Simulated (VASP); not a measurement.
Here is a VASP 6.6.1 calculation.

The input POSCAR:

```
GeMo
1.0
    3.2063156255      0.0000000000      0.0000000000
   -1.6031578127      2.7767507842      0.0000000000
    0.0000000000      0.0000000000      3.6061746810
Ge Mo
1 1
Direct
    0.6666666667      0.3333333333      0.5000000000
    0.0000000000      0.0000000000      0.0000000000
```

File INCAR.step1:

```
SYSTEM = GeMo
PREC = Accurate
ENCUT = 550
ISMEAR = -5
SIGMA = 0.1
LREAL = .False.
LASPH = .True.
NELM = 120
NBANDS = 21
GGA = PE
ALGO = Normal
EDIFF = 1E-5
LWAVE = .True.
LCHARG = .False.
GGA_COMPAT = .False.
```

INCAR.step2

```
SYSTEM = GeMo
PREC = Accurate
ENCUT = 550
EDIFF = 1E-6
ISMEAR = -5
SIGMA = 0.1
LREAL = .False.
LASPH = .True.
NELM = 120
ALGO = Normal
ISIF = 2
LWAVE = .False.
LCHARG = .False.
METAGGA = R2SCAN
LMIXTAU = .True.
NBANDS = 21
ISTART = 1
GGA_COMPAT = .False.
```

KPOINTS

```
regular mesh
0
Gamma
  18 18 16
  0 0 0
```

Potentials or basis: VASP PAW PBE potentials, release 64 (Ge_d, Mo_sv).

The run is started by

```console
$ cat potpaw_PBE.64/Ge_d/POTCAR potpaw_PBE.64/Mo_sv/POTCAR > POTCAR
$ cp INCAR.step1 INCAR
$ mpirun -np 1 vasp_std > vasp.out
$ cp INCAR.step2 INCAR
$ mpirun -np 1 vasp_std > vasp.out
```

Problem. Estimate the pressure.

Solution. -2.7 GPa.

Problem. What does it give for the band gap on the k mesh?

Solution. Zero (bands 14 and 15 overlap by 0.91 eV).

Stress tensor (GPa, compression positive):
```
-1.97  0.00  0.00
 0.00 -1.97  0.00
 0.00  0.00 -4.21
```

Caveat: the PAW data sets were made with another functional, which shifts forces and pressure a little; tetrahedron occupations give inexact forces and stress in metals.

Cost: the r2SCAN single point behind this (2 atoms in its input) took 15 min of wall time on one MPI rank of virtual AMD Turin. The host was shared with other jobs.
